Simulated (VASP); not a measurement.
# BeTe in VASP: further runs

Runs on BeTe. Level: PBEsol. Tasks: single point.

Everything below comes from runs of VASP 6.6.1. Logs are shortened: lines on timing, memory, paths and dates and some standing lists are left out, and cuts for length are marked.

## 1. The cell of the first run

It takes space group R3m (No. 160, trigonal). The conventional cell has a = 3.889 Å, b = 3.889 Å, c = 9.814 Å, α = 90.00°, β = 90.00°, γ = 120.00°. Be (site symmetry 3m) has 4 Te at 2.37 to 2.51 Å within 3.1 Å. Te (site symmetry 3m) has 4 Be at 2.37 to 2.51 Å within 3.1 Å.

## 2. Single point, PBEsol (strained and its atoms moved)

File INCAR:

```
SYSTEM = BeTe
  PREC = Accurate
  ENCUT = 600
  EDIFF = 1E-6
  ISMEAR = 0
  SIGMA = 0.02
  LREAL = .False.
  LASPH = .True.
  NELM = 120
  ALGO = Normal
  ISIF = 2
  LWAVE = .False.
  LCHARG = .False.
  GGA = PS
  NBANDS = 11
  GGA_COMPAT = .False.
```

File KPOINTS:

```
Automatic mesh
0
Gamma
  8 8 8
  0 0 0
```

File POSCAR:

```
BeTe
1.0
   -0.0554000000      2.8052344000      2.8052344000
    2.7498344000      0.0000000000      2.7498344000
    2.7498344000      2.7498344000      0.0000000000
Be Te
1 1
Direct
   -0.0093793365      0.0031264455      0.0031264455
    0.7593793365      0.7468735545      0.7468735545
```

Potentials or basis: VASP PAW PBE potentials, release 64 (Be, Te).

Run with:

```sh
> cat potpaw_PBE.64/Be/POTCAR potpaw_PBE.64/Te/POTCAR > POTCAR
> mpirun -np 1 vasp_std > vasp.out
```

OUTCAR:

```text
SYSTEM = BeTe
   PREC = Accurate
   ENCUT = 600
   EDIFF = 1E-6
   ISMEAR = 0
   LREAL = .False.
   LASPH = .True.
   NELM = 120
   ISIF = 2
   GGA = PS

 ion  position               nearest neighbor table
   1  0.991  0.003  0.003-   2 2.37   2 2.37   2 2.37   2 2.51
   2  0.759  0.747  0.747-   1 2.37   1 2.37   1 2.37   1 2.51

  LATTYP: Found a trigonal (rhomboedric) cell.
 ALAT       =     3.9675873321
 COS(alpha) =     0.5196474602

  Lattice vectors:

 A1 = (  -2.8052344000,   2.8052344000,   0.0554000000)
 A2 = (  -2.8052344000,   0.0554000000,   2.8052344000)
 A3 = (  -0.0554000000,   2.8052344000,   2.8052344000)

Analysis of symmetry for initial positions (statically):
=====================================================================
 Subroutine PRICEL returns:
 Original cell was already a primitive cell.

 Routine SETGRP: Setting up the symmetry group for a
 trigonal (rhombohedral) supercell.

 Subroutine GETGRP returns: Found  6 space group operations
 (whereof  6 operations were pure point group operations)
 out of a pool of 12 trial point group operations.

The static configuration has the point symmetry C_3v.

Analysis of symmetry for dynamics (positions and initial velocities):
=====================================================================
 Subroutine PRICEL returns:
 Original cell was already a primitive cell.

 Routine SETGRP: Setting up the symmetry group for a
 trigonal (rhombohedral) supercell.

 Subroutine GETGRP returns: Found  6 space group operations
 (whereof  6 operations were pure point group operations)
 out of a pool of 12 trial point group operations.

The dynamic configuration has the point symmetry C_3v.

 Subroutine INISYM returns: Found  6 space group operations
 (whereof  6 operations are pure point group operations),
 and found     1 'primitive' translations

----------------------------------------------------------------------------------------

                                     Primitive cell

  volume of cell :      42.8430

  direct lattice vectors                    reciprocal lattice vectors
    -0.055400000  2.805234400  2.805234400    -0.176495439  0.176495439  0.176495439
     2.749834400  0.000000000  2.749834400     0.180051234 -0.180051234  0.183607029
     2.749834400  2.749834400  0.000000000     0.180051234  0.183607029 -0.180051234

  length of vectors
     3.967587332  3.888853103  3.888853103     0.305699067  0.313924250  0.313924250

  position of ions in fractional coordinates (direct lattice)
     0.990620664  0.003126446  0.003126446
     0.759379336  0.746873554  0.746873554

  ion indices of the primitive-cell ions
   primitive index   ion index
                 1           1
                 2           2

----------------------------------------------------------------------------------------

 KPOINTS: Automatic mesh

Automatic generation of k-mesh.
 Grid dimensions read from file:
 generate k-points for:    8    8    8

 Generating k-lattice:

  Cartesian coordinates                     Fractional coordinates (reciprocal lattice)
    -0.022061930  0.022061930  0.022061930     0.125000000  0.000000000  0.000000000
     0.022506404 -0.022506404  0.022950879     0.000000000  0.125000000  0.000000000
     0.022506404  0.022950879 -0.022506404     0.000000000  0.000000000  0.125000000

  Length of vectors
     0.038212383  0.039240531  0.039240531

  Shift w.r.t. Gamma in fractional coordinates (k-lattice)
     0.000000000  0.000000000  0.000000000

 Subroutine IBZKPT returns following result:
 ===========================================

 Found     65 irreducible k-points:

 Following reciprocal coordinates:
            Coordinates               Weight
  0.000000  0.000000  0.000000      1.000000
  0.125000  0.000000  0.000000      2.000000
  0.250000  0.000000  0.000000      2.000000
  0.375000  0.000000  0.000000      2.000000
  0.500000  0.000000  0.000000      1.000000
  0.000000  0.125000  0.000000      6.000000
[... 16 lines left out ...]
  0.125000  0.375000  0.000000      6.000000
  0.250000  0.375000  0.000000      6.000000
 [... further k-points ...]
   k-points           NKPTS =     65   k-points in BZ     NKDIM =     65   number of bands    NBANDS=     11
   number of dos      NEDOS =    301   number of ions     NIONS =      2
   total plane-waves  NPLWV =  32768
   dimension x,y,z NGX =    32 NGY =   32 NGZ =   32
   dimension x,y,z NGXF=    64 NGYF=   64 NGZF=   64
   ions per type =               1   1
   NGX,Y,Z   is equivalent  to a cutoff of  13.41, 13.68, 13.68 a.u.
   NGXF,Y,Z  is equivalent  to a cutoff of  26.82, 27.36, 27.36 a.u.
 SYSTEM =  BeTe
   PREC   = accura    normal or accurate (medium, high low for compatibility)
   ISTART =      0    job   : 0-new  1-cont  2-samecut
   ICHARG =      2    charge: 1-file 2-atom 10-const
   ISPIN  =      1    spin polarized calculation?
   LNONCOLLINEAR =      F non collinear calculations
   LSORBIT =      F    spin-orbit coupling
   LASPH  =      T    aspherical Exc in radial PAW
   ENCUT  =  600.0 eV  44.10 Ry    6.64 a.u.   7.92  7.77  7.77*2*pi/ulx,y,z
   NELM   =    120;   NELMIN=  2; NELMDL= -5     # of ELM steps
   EDIFF  = 0.1E-05   stopping-criterion for ELM
   LREAL  =      F    real-space projection
   EDIFFG = 0.1E-04   stopping-criterion for IOM
   NSW    =      0    number of steps for IOM
   IBRION =     -1    ionic relax: 0-MD 1-quasi-New 2-CG
   NFREE  =      0    steps in history (QN), initial steepest desc. (CG)
   ISIF   =      2    stress and relaxation
   ISYM   =      2    0-nonsym 1-usesym 2-fastsym
   POTIM  = 0.5000    time-step for ionic-motion
   TEBEG  =    0.0;   TEEND  =   0.0 temperature during run
   PSTRESS=    0.0 pullay stress
   NELECT =       8.0000    total number of electrons
   NUPDOWN=      -1.0000    fix difference up-down
   EMIN   =  10.00;   EMAX   =-10.00  energy-range for DOS
   EFERMI =   0.00;   METHOD = LEGACY
   ISMEAR =     0;   SIGMA  =   0.02  broadening in eV -4-tet -1-fermi 0-gaus
   EFERMI_NEDOS =   21; number of points for ismear=-14 and -15
   IALGO  =     38    algorithm
   IMIX   =      4    mixing-type and parameters
     AMIX     =   0.40;   BMIX     =  1.00
     AMIX_MAG =   1.60;   BMIX_MAG =  1.00
  volume/ion in A,a.u.               =      21.42       144.56
  Fermi-wavevector in a.u.,A,eV,Ry     =   0.935718  1.768251 11.912827  0.875568
  Thomas-Fermi vector in A             =   2.062654
   LORBIT       =      0    0 simple, 1 ext, 2 COOP (PROOUT), +10 PAW based schemes
   GGA     = PS    functional components
   LHFCALC =     F    Hartree Fock is set to
   AEXX    =    0.0000 exact exchange contribution
   IVDW    =     0    specifies the selected vdW correction
   LEPSILON=     F    determine dielectric tensor
   LRPA    =     F    only Hartree local field effects (RPA)
 non-spin polarized calculation
 Gauss-broadening in eV      SIGMA  =   0.02
  energy-cutoff  :      600.00
  volume of cell :       42.84
 maximum number of plane-waves:      1444
   NGX = 15   NGY = 15   NGZ = 15

 number of electron       8.0000000 magnetization

 Free energy of the ion-electron system (eV)
  ---------------------------------------------------
  ext. energy  EPLUGINS =         0.00000000
  ---------------------------------------------------
  free energy    TOTEN  =        -8.17441889 eV

  energy without entropy =       -8.17441889  energy(sigma->0) =       -8.17441889

 E-fermi :   5.7221     XC(G=0):  -9.3649

 val. band max:        5.5779947135   @ k =   0.0000   0.0000   0.0000
 cond. band min:       7.2176133353   @ k =   0.5000   0.5000   0.0000
 fundamental gap:      1.6396186218
 Fermi energy:         5.7221266071

 k-point     1 :       0.0000    0.0000    0.0000
  band No.  band energies     occupation
      1      -7.1471      2.00000
      2       5.4048      2.00000
      3       5.4048      2.00000
      4       5.5780      2.00000
      5       8.5788      0.00000
      6       9.2313      0.00000
      7       9.2313      0.00000
      8       9.6313      0.00000
      9      13.7412      0.00000
     10      15.8223      0.00000
     11      15.8223      0.00000

 k-point     2 :       0.1250    0.0000    0.0000
  band No.  band energies     occupation
      1      -7.0007      2.00000
      2       4.0853      2.00000
      3       5.1991      2.00000
      4       5.1991      2.00000
      5       9.1187      0.00000
      6       9.5207      0.00000
      7       9.5207      0.00000
      8      10.5703      0.00000
      9      14.1223      0.00000
     10      14.9478      0.00000
     11      14.9478      0.00000

 k-point     3 :       0.2500    0.0000    0.0000
  band No.  band energies     occupation
      1      -6.5972      2.00000
      2       1.9852      2.00000
      3       4.8028      2.00000
      4       4.8028      2.00000
      5       9.0147      0.00000
      6       9.9592      0.00000
      7       9.9592      0.00000
      8      12.5621      0.00000
      9      14.5186      0.00000
     10      14.7305      0.00000
     11      14.7305      0.00000

 k-point     4 :       0.3750    0.0000    0.0000
  band No.  band energies     occupation
      1      -6.0854      2.00000
      2       0.3695      2.00000
      3       4.4905      2.00000
      4       4.4905      2.00000
      5       8.8779      0.00000
      6      10.0600      0.00000
      7      10.0600      0.00000
      8      13.2290      0.00000
      9      15.4863      0.00000
     10      15.7668      0.00000
     11      15.7668      0.00000

 k-point     5 :       0.5000    0.0000    0.0000
  band No.  band energies     occupation
      1      -5.8197      2.00000
      2      -0.2731      2.00000
      3       4.3773      2.00000
      4       4.3773      2.00000
      5       8.8272      0.00000
      6      10.0293      0.00000
      7      10.0293      0.00000
      8      13.1780      0.00000
      9      16.7574      0.00000
     10      17.1493      0.00000
     11      17.1493      0.00000
[... 211 lines left out ...]
 k-point    21 :      -0.1250    0.2500    0.0000
  band No.  band energies     occupation
      1      -6.2548      2.00000
      2       1.4546      2.00000
      3       3.4358      2.00000
      4       4.5939      2.00000
      5       9.4258      0.00000
      6      10.2297      0.00000
      7      10.3921      0.00000
      8      12.5084      0.00000
      9      13.8611      0.00000
     10      15.0862      0.00000
     11      16.5013      0.00000

 k-point    22 :       0.0000    0.3750    0.0000
  band No.  band energies     occupation
      1      -5.9602      2.00000
      2       0.2835      2.00000
      3       4.2276      2.00000
      4       4.4969      2.00000
      5       8.5878      0.00000
      6       9.7436      0.00000
      7      10.4178      0.00000
      8      13.2102      0.00000
      9      15.0528      0.00000
     10      15.6876      0.00000
     11      15.7096      0.00000

 k-point    23 :       0.1250    0.3750    0.0000
  band No.  band energies     occupation
      1      -6.0240      2.00000
      2       0.7827      2.00000
      3       3.8534      2.00000
      4       4.0858      2.00000
      5       8.9403      0.00000
      6       9.7374      0.00000
      7      11.2494      0.00000
      8      11.7916      0.00000
      9      14.9184      0.00000
     10      16.0453      0.00000
     11      16.4339      0.00000

 k-point    24 :       0.2500    0.3750    0.0000
  band No.  band energies     occupation
      1      -5.8814      2.00000
      2       1.1682      2.00000
      3       3.2274      2.00000
      4       3.3270      2.00000
      5       8.0539      0.00000
      6       9.4577      0.00000
      7      12.1194      0.00000
      8      12.7661      0.00000
      9      16.1761      0.00000
     10      16.8217      0.00000
     11      17.2838      0.00000

 [... further k-points ...]

------------------------ aborting loop because EDIFF is reached ----------------------------------------

  FORCE on cell =-STRESS in cart. coord.  units (eV):
  Direction    XX          YY          ZZ          XY          YZ          ZX
  --------------------------------------------------------------------------------------
  -------------------------------------------------------------------------------------
  Total        0.6410178      0.6410178      0.6410178      0.5076619     -0.5076619      0.5076619
  in kB       23.9718221     23.9718221     23.9718221     18.9847806    -18.9847806     18.9847806
  external PRESSURE =      23.9718221 kB  Pullay stress =       0.0000000 kB

 VOLUME and BASIS-vectors are now :
 -----------------------------------------------------------------------------
  energy-cutoff  :      600.00
  volume of cell :       42.84
      direct lattice vectors                 reciprocal lattice vectors
    -0.055400000  2.805234400  2.805234400    -0.176495439  0.176495439  0.176495439
     2.749834400  0.000000000  2.749834400     0.180051234 -0.180051234  0.183607029
     2.749834400  2.749834400  0.000000000     0.180051234  0.183607029 -0.180051234

 POSITION                                       TOTAL-FORCE (eV/Angst)
 -----------------------------------------------------------------------------------
     -0.03769      2.78752      2.78752        -0.311249      0.311249      0.311249
      4.06549      4.18402      4.18402         0.311249     -0.311249     -0.311249
 -----------------------------------------------------------------------------------
    total drift:                                0.000014     -0.000014     -0.000014

  FREE ENERGIE OF THE ION-ELECTRON SYSTEM (eV)
  ---------------------------------------------------
  free  energy   TOTEN  =        -8.1744188926 eV

  energy  without entropy=       -8.1744188926  energy(sigma->0) =       -8.17441889
```

Run time: 40 s. Hardware: 1 thread of Intel Xeon 8259CL, shared host; peak memory 0.2 GiB.

Results:

| Property | Result |
| --- | --- |
| Free energy | -8.1744 eV |
| Pressure | 2.4 GPa |
| Largest force | 0.539 eV/Å |
| Band gap on the k mesh | 1.64 eV, indirect (least direct gap 3.00 eV) |

Forces in eV/Å, atoms in the order of the input:
```
Be  -0.311  0.311  0.311
Te   0.311 -0.311 -0.311
```

Stress tensor (GPa, compression positive):
```
 2.40  1.90  1.90
 1.90  2.40 -1.90
 1.90 -1.90  2.40
```

Caveat: the cell differs from its parent crystal (strained and its atoms moved); the PAW data sets were made with another functional, which shifts forces and pressure a little; spin-orbit coupling is left out, which moves the levels of the heavy elements. A k mesh can miss the band edges.

## 3. Single point, PBEsol (one atom moved)

File INCAR:

```
PREC = Accurate
ENCUT = 600
EDIFF = 1E-6
ISMEAR = 0
SIGMA = 0.02
LREAL = F
LASPH = T
NELM = 120
ALGO = Normal
ISIF = 2
LWAVE = F
LCHARG = T
GGA = PS
LELF = T
LVHAR = T
NBANDS = 11
GGA_COMPAT = F
```

File KPOINTS:

```
Automatic mesh
0
Gamma
  8 8 8
```

File POSCAR:

```
BeTe
1.0
    0.0000000000      2.7700000000      2.7700000000
    2.7700000000      0.0000000000      2.7700000000
    2.7700000000      2.7700000000      0.0000000000
Be Te
1 1
Direct
    0.0162454874     -0.0162454874      0.0162454874
    0.7500000000      0.7500000000      0.7500000000
```

Potentials or basis: VASP PAW PBE potentials, release 64 (Be, Te).

Run with:

```sh
> cat potpaw_PBE.64/Be/POTCAR potpaw_PBE.64/Te/POTCAR > POTCAR
> mpirun -np 1 vasp_std > vasp.out
```

Wall time 58 s (1 thread of Intel Xeon 8259CL, shared host); peak memory 0.21 GiB.

It converged, with:

```
Free energy            : -8.1722 eV
Pressure               : 2.8 GPa
Largest force          : 0.683 eV/Å
Band gap on the k mesh : 1.44 eV, indirect (least direct gap 3.13 eV)
```

Forces in eV/Å, atoms in the order of the input:
```
Be   0.000 -0.683  0.000
Te   0.000  0.683  0.000
```

Stress tensor (GPa, compression positive):
```
 2.86  0.00 -2.09
 0.00  2.61  0.00
-2.09  0.00  2.86
```

Levels at points of the mesh, in eV from the valence-band top:
```csv
k point,band 2,band 3,band 4,band 5,band 6,band 7
"(0.00, 0.00, 0.00)",-0.57,-0.25,0.00,3.13,3.27,3.50
"(0.50, 0.00, 0.00)",-6.24,-1.63,-1.28,2.92,4.06,4.61
"(0.00, 0.50, 0.00)",-6.09,-1.70,-1.32,2.86,3.94,4.47
"(0.50, 0.50, 0.00)",-5.68,-3.10,-3.10,1.45,2.26,9.77
"(0.50, 0.00, 0.50)",-5.66,-3.24,-3.01,1.44,2.30,9.59
```

Caveat: the cell differs from its parent crystal (one atom moved); the PAW data sets were made with another functional, which shifts forces and pressure a little; spin-orbit coupling is left out, which moves the levels of the heavy elements.
